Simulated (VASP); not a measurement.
Input of a VASP 6.6.1 run:

The input INCAR:

```
SYSTEM = AlAs
PREC = Accurate
ENCUT = 400
EDIFF = 1E-6
ISMEAR = 0
SIGMA = 0.05
LREAL = .False.
LASPH = .True.
NELM = 120
ALGO = Normal
ISIF = 2
LWAVE = .False.
LCHARG = .False.
LDIPOL = .True.
IDIPOL = 3
DIPOL = 0.5 0.5 0.372
GGA = PE
IVDW = 12
NBANDS = 16
GGA_COMPAT = .False.
NELMDL = -8
```

KPOINTS

```
regular mesh
0
Gamma
  9 9 1
  0 0 0
```

The input POSCAR:

```
AlAs
1.0
    4.0381638309      0.0000000000      0.0000000000
   -2.0190819154      3.4971524622      0.0000000000
    0.0000000000      0.0000000000     18.4172773539
Al As
2 2
Direct
    0.3333333333      0.6666666667      0.2692384212
    0.6666666667      0.3333333333      0.4999260845
    0.6666666667      0.3333333333      0.2443357894
    1.0000000000      0.0000000000      0.4750234526
```

Potentials or basis: VASP PAW PBE potentials, release 64 (Al, As).

The run is started by

```console
$ cat potpaw_PBE.64/Al/POTCAR potpaw_PBE.64/As/POTCAR > POTCAR
$ mpirun -np 1 vasp_std > vasp.out
```

Question: Estimate the largest force.

Answer: 0.123 eV/Å.

Question: What does it give for the dispersion energy per atom?

Answer: -0.178 eV.

Question: Predict the band gap on the k mesh.

Answer: 1.21 eV (least direct gap 1.59 eV).

Forces on the atoms (eV/Å):
```
Al   0.000  0.000  0.123
Al   0.000  0.000 -0.072
As   0.000  0.000  0.032
As   0.000  0.000 -0.082
```

Caveat: the cell differs from its parent crystal (layers slid over each other).

Time and hardware: the PBE+D3(BJ) single point behind this (4 atoms in its input) took 29 s on one MPI rank of Intel Xeon 6975P-C (Granite Rapids). The host was shared, so the time is rough.
